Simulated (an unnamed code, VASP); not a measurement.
W4S7 in VASP and in the unnamed code

```
S W
1.0
     6.32104    0.00000    0.00000
    -3.16052    5.47418    0.00000
     0.00000    0.00000   21.15158
S W
7 4
Direct
  0.16667 0.33333 0.42440
  0.17287 0.83644 0.42629
  0.66356 0.32713 0.42629
  0.66356 0.83644 0.42629
  0.16503 0.83251 0.57419
  0.66749 0.33497 0.57419
  0.66749 0.83251 0.57419
  0.32871 0.17129 0.49991
  0.32871 0.65741 0.49991
  0.84259 0.17129 0.49991
  0.83333 0.66667 0.49992
```

Change from the starting cell: S vacancy.

Alike in both runs: task single point; functional PBE; dispersion D3(BJ); k mesh 12 × 12 × 1; occupations gaussian, width 0.05 eV; no spin polarisation.

|  | VASP | unnamed code |
| --- | --- | --- |
| version | VASP 6.6.1 | unnamed code |
| potentials or method | VASP PAW PBE potentials, release 64 (S, W_sv) | scalar-relativistic, plane waves, PAW |
| plane-wave cutoff (eV) | 520 | 420 |
| valence electrons in the cell | 98 | 98 |

The unnamed code gave:

```
gap on the k mesh at the Fermi level (eV) : 0.85
rms of the force components (eV/Å)        : 0.004
```

What did VASP give for the same quantities?

gap on the k mesh at the Fermi level (eV): 0.85; rms of the force components (eV/Å): 0.007.

Neither program's run includes spin-orbit coupling.

Cost of the runs:

|  | VASP | unnamed code |
| --- | --- | --- |
| wall time | not given | 46 s |
| run on | 4 cores (one MPI rank each) | 4 threads |
| processor | Intel Xeon Platinum 8488C (Sapphire Rapids) | Arm Neoverse V2 |
| launch command | `mpirun -np 4 vasp_std > vasp.out` | `dft run input.yaml --threads 4 --pin off --max-ram 8847MiB --backend cpu --events-out ev --progress --plain --runs-dir out` |

Each time is that of a single run on a host shared with other jobs, which can slow it. A time includes anything else that the run computed. The unnamed code was a development build.
